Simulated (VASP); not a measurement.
# Li16H (a cell with a defect) in VASP: relaxation of the atoms with PBE

Aim: the relaxation of the atoms of Li16H (a cell with a defect) with PBE.

Program: VASP 6.6.1. These are calculated values, not measurements. Logs are shortened: lines on timing, memory, paths and dates and some standing lists are left out, and cuts for length are marked.

### 1 The cell of the first run

The cell holds a defect, 17 atoms: a = 6.570 Å, b = 6.570 Å, c = 6.570 Å, α = 90.00°, β = 90.00°, γ = 90.00°.

### 2 Relaxation of the atoms, PBE

The input, INCAR:

```
SYSTEM = Li16H
  PREC = Accurate
  ENCUT = 520
  EDIFF = 1E-6
  ISMEAR = -1
  SIGMA = 0.05
  LREAL = Auto
  LASPH = .TRUE.
  NELM = 100
  ALGO = Normal
  ISIF = 2
  LWAVE = .FALSE.
  LCHARG = .FALSE.
  GGA = PE
  IBRION = 2
  NSW = 45
  EDIFFG = -0.08
```

The input, KPOINTS:

```
Automatic mesh
0
G
  2 2 2
  0 0 0
```

The input, POSCAR:

```
Li16H
1.0
    6.5700000000      0.0000000000      0.0000000000
    0.0000000000      6.5700000000      0.0000000000
    0.0000000000      0.0000000000      6.5700000000
Li H
16 1
Direct
    0.0000000000      0.0000000000      0.0000000000
    0.5000000000      0.0000000000      0.0000000000
    0.0000000000      0.5000000000      0.0000000000
    0.0000000000      0.0000000000      0.5000000000
    0.2500000000      0.2500000000      0.2500000000
    0.5000000000      0.5000000000      0.0000000000
    0.5000000000      0.0000000000      0.5000000000
    0.7500000000      0.2500000000      0.2500000000
    0.0000000000      0.5000000000      0.5000000000
    0.2500000000      0.7500000000      0.2500000000
    0.2500000000      0.2500000000      0.7500000000
    0.5000000000      0.5000000000      0.5000000000
    0.7500000000      0.7500000000      0.2500000000
    0.7500000000      0.2500000000      0.7500000000
    0.2500000000      0.7500000000      0.7500000000
    0.7500000000      0.7500000000      0.7500000000
    0.2561127000      0.8767590000      0.0075007000
```

Potentials or basis: VASP PAW PBE potentials, release 64 (Li_sv, H).

Launch:

```console
$ cat potpaw_PBE.64/Li_sv/POTCAR potpaw_PBE.64/H/POTCAR > POTCAR
$ mpirun -np 1 vasp_std > vasp.out
```

OUTCAR:

```text
SYSTEM = Li16H
   PREC = Accurate
   ENCUT = 520
   EDIFF = 1E-6
   ISMEAR = -1
   LREAL = Auto
   LASPH = .TRUE.
   NELM = 100
   ISIF = 2
   GGA = PE
   IBRION = 2
   NSW = 45
   EDIFFG = -0.08

 ion  position               nearest neighbor table
   1  0.000  0.000  0.000-
   2  0.500  0.000  0.000-
   3  0.000  0.500  0.000-
   4  0.000  0.000  0.500-
   5  0.250  0.250  0.250-
   6  0.500  0.500  0.000-
[... 9 lines left out ...]
  16  0.750  0.750  0.750-
  17  0.256  0.877  0.008-

  LATTYP: Found a simple cubic cell.
 ALAT       =     6.5700000000

  Lattice vectors:

 A1 = (   6.5700000000,   0.0000000000,   0.0000000000)
 A2 = (   0.0000000000,   6.5700000000,   0.0000000000)
 A3 = (   0.0000000000,   0.0000000000,   6.5700000000)

Analysis of symmetry for initial positions (statically):
=====================================================================
 Subroutine PRICEL returns:
 Original cell was already a primitive cell.

 Routine SETGRP: Setting up the symmetry group for a
 simple cubic supercell.

 Subroutine GETGRP returns: Found  1 space group operations
 (whereof  1 operations were pure point group operations)
 out of a pool of 48 trial point group operations.

The static configuration has the point symmetry C_1 .

Analysis of symmetry for dynamics (positions and initial velocities):
=====================================================================
 Subroutine PRICEL returns:
 Original cell was already a primitive cell.

 Routine SETGRP: Setting up the symmetry group for a
 simple cubic supercell.

 Subroutine GETGRP returns: Found  1 space group operations
 (whereof  1 operations were pure point group operations)
 out of a pool of 48 trial point group operations.

The dynamic configuration has the point symmetry C_1 .

 Subroutine INISYM returns: Found  1 space group operations
 (whereof  1 operations are pure point group operations),
 and found     1 'primitive' translations

----------------------------------------------------------------------------------------

                                     Primitive cell

  volume of cell :     283.5934

  direct lattice vectors                    reciprocal lattice vectors
     6.570000000  0.000000000  0.000000000     0.152207002  0.000000000  0.000000000
     0.000000000  6.570000000  0.000000000     0.000000000  0.152207002  0.000000000
     0.000000000  0.000000000  6.570000000     0.000000000  0.000000000  0.152207002

  length of vectors
     6.570000000  6.570000000  6.570000000     0.152207002  0.152207002  0.152207002

  position of ions in fractional coordinates (direct lattice)
     0.000000000  0.000000000  0.000000000
     0.500000000  0.000000000  0.000000000
     0.000000000  0.500000000  0.000000000
     0.000000000  0.000000000  0.500000000
     0.250000000  0.250000000  0.250000000
     0.500000000  0.500000000  0.000000000
[... 9 lines left out ...]
     0.750000000  0.750000000  0.750000000
     0.256112700  0.876759000  0.007500700

  ion indices of the primitive-cell ions
   primitive index   ion index
                 1           1
                 2           2
                 3           3
                 4           4
                 5           5
                 6           6
[... 9 lines left out ...]
                16          16
                17          17

----------------------------------------------------------------------------------------

 KPOINTS: Automatic mesh

Automatic generation of k-mesh.
 Grid dimensions read from file:
 generate k-points for:    2    2    2

 Generating k-lattice:

  Cartesian coordinates                     Fractional coordinates (reciprocal lattice)
     0.076103501  0.000000000  0.000000000     0.500000000  0.000000000  0.000000000
     0.000000000  0.076103501  0.000000000     0.000000000  0.500000000  0.000000000
     0.000000000  0.000000000  0.076103501     0.000000000  0.000000000  0.500000000

  Length of vectors
     0.076103501  0.076103501  0.076103501

  Shift w.r.t. Gamma in fractional coordinates (k-lattice)
     0.000000000  0.000000000  0.000000000

 Subroutine IBZKPT returns following result:
 ===========================================

 Found      8 irreducible k-points:

 Following reciprocal coordinates:
            Coordinates               Weight
  0.000000  0.000000  0.000000      1.000000
  0.500000  0.000000  0.000000      1.000000
  0.000000  0.500000  0.000000      1.000000
  0.000000  0.000000  0.500000      1.000000
  0.500000  0.500000  0.000000      1.000000
  0.000000  0.500000  0.500000      1.000000
  0.500000  0.000000  0.500000      1.000000
  0.500000  0.500000  0.500000      1.000000
   k-points           NKPTS =      8   k-points in BZ     NKDIM =      8   number of bands    NBANDS=     33
   number of dos      NEDOS =    301   number of ions     NIONS =     17
   total plane-waves  NPLWV = 125000
   dimension x,y,z NGX =    50 NGY =   50 NGZ =   50
   dimension x,y,z NGXF=   100 NGYF=  100 NGZF=  100
   ions per type =              16   1
   NGX,Y,Z   is equivalent  to a cutoff of  12.65, 12.65, 12.65 a.u.
   NGXF,Y,Z  is equivalent  to a cutoff of  25.30, 25.30, 25.30 a.u.
 SYSTEM =  Li16H
   PREC   = accura    normal or accurate (medium, high low for compatibility)
   ISTART =      0    job   : 0-new  1-cont  2-samecut
   ICHARG =      2    charge: 1-file 2-atom 10-const
   ISPIN  =      1    spin polarized calculation?
   LNONCOLLINEAR =      F non collinear calculations
   LSORBIT =      F    spin-orbit coupling
   LASPH  =      T    aspherical Exc in radial PAW
   ENCUT  =  520.0 eV  38.22 Ry    6.18 a.u.  12.22 12.22 12.22*2*pi/ulx,y,z
   NELM   =    100;   NELMIN=  2; NELMDL= -5     # of ELM steps
   EDIFF  = 0.1E-05   stopping-criterion for ELM
   LREAL  =      T    real-space projection
   EDIFFG = -.8E-01   stopping-criterion for IOM
   NSW    =     45    number of steps for IOM
   IBRION =      2    ionic relax: 0-MD 1-quasi-New 2-CG
   NFREE  =      1    steps in history (QN), initial steepest desc. (CG)
   ISIF   =      2    stress and relaxation
   ISYM   =      2    0-nonsym 1-usesym 2-fastsym
   POTIM  = 0.5000    time-step for ionic-motion
   TEBEG  =    0.0;   TEEND  =   0.0 temperature during run
   PSTRESS=    0.0 pullay stress
   NELECT =      49.0000    total number of electrons
   NUPDOWN=      -1.0000    fix difference up-down
   EMIN   =  10.00;   EMAX   =-10.00  energy-range for DOS
   EFERMI =   0.00;   METHOD = LEGACY
   ISMEAR =    -1;   SIGMA  =   0.05  broadening in eV -4-tet -1-fermi 0-gaus
   EFERMI_NEDOS =   21; number of points for ismear=-14 and -15
   IALGO  =     38    algorithm
   IMIX   =      4    mixing-type and parameters
     AMIX     =   0.40;   BMIX     =  1.00
     AMIX_MAG =   1.60;   BMIX_MAG =  1.00
  volume/ion in A,a.u.               =      16.68       112.58
  Fermi-wavevector in a.u.,A,eV,Ry     =   0.911818  1.723086 11.312048  0.831412
  Thomas-Fermi vector in A             =   2.036142
   LORBIT       =      0    0 simple, 1 ext, 2 COOP (PROOUT), +10 PAW based schemes
   GGA     = PE    functional components
   LHFCALC =     F    Hartree Fock is set to
   AEXX    =    0.0000 exact exchange contribution
   IVDW    =     0    specifies the selected vdW correction
   LEPSILON=     F    determine dielectric tensor
   LRPA    =     F    only Hartree local field effects (RPA)
 conjugate gradient relaxation of ions
 non-spin polarized calculation
  energy-cutoff  :      520.00
  volume of cell :      283.59
 maximum number of plane-waves:      7689
 NGX is ok and might be reduce to    50

--------------------------------------- Ionic step        1  -------------------------------------------

 number of electron      48.9999849 magnetization

 Free energy of the ion-electron system (eV)
  ---------------------------------------------------
  ext. energy  EPLUGINS =         0.00000000
  ---------------------------------------------------
  free energy    TOTEN  =       -33.65248297 eV

  energy without entropy =      -33.48800202  energy(sigma->0) =      -33.57024249

------------------------ aborting loop because EDIFF is reached ----------------------------------------

  FORCE on cell =-STRESS in cart. coord.  units (eV):
  Direction    XX          YY          ZZ          XY          YZ          ZX
  --------------------------------------------------------------------------------------
  -------------------------------------------------------------------------------------
  Total        4.2616196      3.6796443      4.2048438      0.1180079     -0.1417862     -0.0124038
  in kB       24.0762674     20.7883640     23.7555092      0.6666927     -0.8010292     -0.0700759
  external PRESSURE =      22.8733802 kB  Pullay stress =       0.0000000 kB

 VOLUME and BASIS-vectors are now :
 -----------------------------------------------------------------------------
  energy-cutoff  :      520.00
  volume of cell :      283.59
      direct lattice vectors                 reciprocal lattice vectors
     6.570000000  0.000000000  0.000000000     0.152207002  0.000000000  0.000000000
     0.000000000  6.570000000  0.000000000     0.000000000  0.152207002  0.000000000
     0.000000000  0.000000000  6.570000000     0.000000000  0.000000000  0.152207002
[... 171 lines left out ...]
      4.92887      4.92162      4.91889         0.006068     -0.008960      0.011243
      1.63261      5.75749      6.56201         0.138256      0.003756      0.144900
 -----------------------------------------------------------------------------------
    total drift:                               -0.000952     -0.014737     -0.003259

  FREE ENERGIE OF THE ION-ELECTRON SYSTEM (eV)
  ---------------------------------------------------
  free  energy   TOTEN  =       -33.6655488632 eV

  energy  without entropy=      -33.5096237708  energy(sigma->0) =      -33.58758632

--------------------------------------- Ionic step        5  -------------------------------------------

 number of electron      48.9999877 magnetization

 Free energy of the ion-electron system (eV)
  ---------------------------------------------------
  ext. energy  EPLUGINS =         0.00000000
  ---------------------------------------------------
  free energy    TOTEN  =       -33.67307508 eV

  energy without entropy =      -33.51326264  energy(sigma->0) =      -33.59316886

 E-fermi :   0.9915     XC(G=0):  -7.4270

 val. band max:        0.9811394074   @ k =   0.0000   0.5000   0.5000
 cond. band min:       1.0103103815   @ k =   0.0000   0.5000   0.5000
 fundamental gap:      0.0291709741
 Fermi energy:         0.9915017335

 k-point     1 :       0.0000    0.0000    0.0000
  band No.  band energies     occupation
      1     -45.3053      2.00000
      2     -45.2946      2.00000
      3     -45.2920      2.00000
      4     -45.2893      2.00000
      5     -45.2516      2.00000
      6     -45.2409      2.00000
[... 303 lines left out ...]
      0.00612      3.28608      0.00023         0.016449      0.000858      0.001957
      6.56489      0.00361      3.28602         0.004855      0.007470      0.005541
      1.64283      1.63673      1.63250         0.001594     -0.006012     -0.034386
      3.27621      3.28922      0.00034        -0.021068     -0.000037      0.002154
[... 9 lines left out ...]
      4.92834      4.92387      4.92218         0.005660     -0.014827     -0.004540
      1.65177      5.75857      0.01393         0.023932     -0.002843      0.017176
 -----------------------------------------------------------------------------------
    total drift:                                0.004956     -0.009935     -0.004856

  FREE ENERGIE OF THE ION-ELECTRON SYSTEM (eV)
  ---------------------------------------------------
  free  energy   TOTEN  =       -33.6730750829 eV

  energy  without entropy=      -33.5132626444  energy(sigma->0) =      -33.59316886

 reached required accuracy - stopping structural energy minimisation
```

Wall time 5.1 min (1 thread of Intel Xeon 8481C, shared host); peak memory 0.36 GiB.

What came out:

| Item | Value |
| --- | --- |
| Free energy | -33.6731 eV |
| Energy gained by relaxing | 1.2 meV/atom |
| Ionic steps | 5 |
| Largest force after relaxing | 0.070 eV/Å |
| Band gap on the k mesh | zero (an odd number of electrons rules out a gap without spin polarisation) |

Forces in eV/Å, atoms in the order of the input:
```
Li  -0.034 -0.016  0.006
Li  -0.027 -0.043  0.006
Li   0.016  0.001  0.002
Li   0.005  0.007  0.006
Li   0.002 -0.006 -0.034
Li  -0.021  0.000  0.002
Li  -0.009  0.007  0.005
Li   0.007 -0.016 -0.034
Li   0.043  0.026  0.008
Li   0.005  0.057 -0.041
Li   0.001 -0.004  0.032
Li  -0.035  0.020  0.008
Li   0.005 -0.012 -0.003
Li   0.007 -0.024  0.047
Li   0.005  0.021 -0.023
Li   0.006 -0.015 -0.005
H    0.024 -0.003  0.017
```

The path:
| step | energy change (eV) | largest force (eV/Å) | pressure (GPa) |
| --- | --- | --- | --- |
| 1 | 0.0000 | 0.2252 | 2.29 |
| 2 | -0.0067 | 0.1885 | 2.30 |
| 3 | -0.0179 | 0.0826 | 2.32 |
| 4 | -0.0131 | 0.2003 | 2.40 |
| 5 | -0.0206 | 0.0703 | 2.35 |

Final structure:
```
CELL_PARAMETERS angstrom
6.57000 0.00000 0.00000
0.00000 6.57000 0.00000
0.00000 0.00000 6.57000
ATOMIC_POSITIONS crystal
Li 0.00614 0.99523 0.00036
Li 0.49807 0.99730 0.00023
Li 0.00093 0.50016 0.00004
Li 0.99922 0.00055 0.50015
Li 0.25005 0.24912 0.24848
Li 0.49866 0.50064 0.00005
Li 0.50066 0.00051 0.50014
Li 0.75005 0.25023 0.24961
Li 0.00052 0.49993 0.50004
Li 0.25020 0.75281 0.24794
Li 0.25003 0.24974 0.75100
Li 0.49959 0.49980 0.50005
Li 0.75012 0.74949 0.25067
Li 0.75003 0.25007 0.75052
Li 0.25031 0.75524 0.75691
Li 0.75013 0.74945 0.74919
H 0.25141 0.87649 0.00212
```

Levels at points of the mesh, in eV from the Fermi level:
```csv
k point,band 20,band 21,band 22,band 23,band 24,band 25,band 26,band 27,band 28,band 29
"(0.00, 0.00, 0.00)",-1.14,-1.14,-1.13,-1.07,-0.32,0.25,0.25,0.26,0.26,0.28
"(0.50, 0.00, 0.00)",-0.63,-0.62,-0.61,-0.59,-0.58,-0.55,-0.54,0.68,1.10,1.14
"(0.00, 0.50, 0.00)",-0.61,-0.61,-0.60,-0.58,-0.58,-0.58,-0.54,0.47,1.13,1.13
"(0.00, 0.00, 0.50)",-0.63,-0.62,-0.61,-0.59,-0.58,-0.55,-0.54,0.67,1.10,1.14
"(0.50, 0.50, 0.00)",-2.42,-1.36,-0.01,0.02,0.03,0.04,0.05,0.06,0.07,1.54
"(0.00, 0.50, 0.50)",-2.42,-1.37,-0.01,0.02,0.03,0.04,0.05,0.06,0.07,1.55
"(0.50, 0.00, 0.50)",-2.42,-1.29,-0.04,0.04,0.04,0.05,0.05,0.06,0.06,1.28
"(0.50, 0.50, 0.50)",-1.82,-1.82,-1.80,-1.77,-1.77,0.66,2.67,2.74,2.74,2.79
```

Caveat: the k points lie up to 0.48 Å⁻¹ apart, too coarse for converged energies and pressures of a metal; the cutoff is under 1.25 times the usual one of these potentials, so pressure, stress and relaxed cells hold a basis-set (Pulay) error; the relaxation stopped at a loose force limit of 0.08 eV/Å, so its end isn't a converged minimum.

The gap in the log of VASP goes by the Fermi energy; the results here count the filled bands.